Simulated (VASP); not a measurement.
A run of VASP 6.6.1:

The input INCAR:

```
SYSTEM = ReW3
ALGO = Fast ; EDIFF = 1E-6
ENCUT = 520 ; GGA = PS
ISIF = 2 ; ISMEAR = 0
LASPH = .True. ; LCHARG = .False.
LREAL = .False. ; LWAVE = .False.
NBANDS = 32 ; NELM = 100
PREC = Accurate ; SIGMA = 0.1
```

File KPOINTS:

```
k-points
0
Gamma
  16 16 6
  0 0 0
```

File POSCAR:

```
ReW3
1.0
    1.4720767234     -2.2981147648      0.0000000000
    1.4720767234      2.2981147648      0.0000000000
    0.0000000000      0.0000000000      8.3921423413
Re W
1 3
Direct
    0.0000000000      0.0000000000      0.0000000000
    0.5000000000      0.5000000000      0.7113474085
    0.0000000000      0.0000000000      0.5000000000
    0.5000000000      0.5000000000      0.2886525915
```

Potentials or basis: VASP PAW PBE potentials, release 64 (Re, W_sv).

Launch:

```bash
$ cat potpaw_PBE.64/Re/POTCAR potpaw_PBE.64/W_sv/POTCAR > POTCAR
$ mpirun -np 1 vasp_std > vasp.out
```

Hardware: 1 thread of Intel Xeon 8259CL, on a shared host.

Question: How long does it take, and how much memory?

Answer: It took 38 min on 1 thread of Intel Xeon 8259CL, with other jobs on the host, peak memory 0.52 GiB. Counts: scf iterations 35, k points 292.
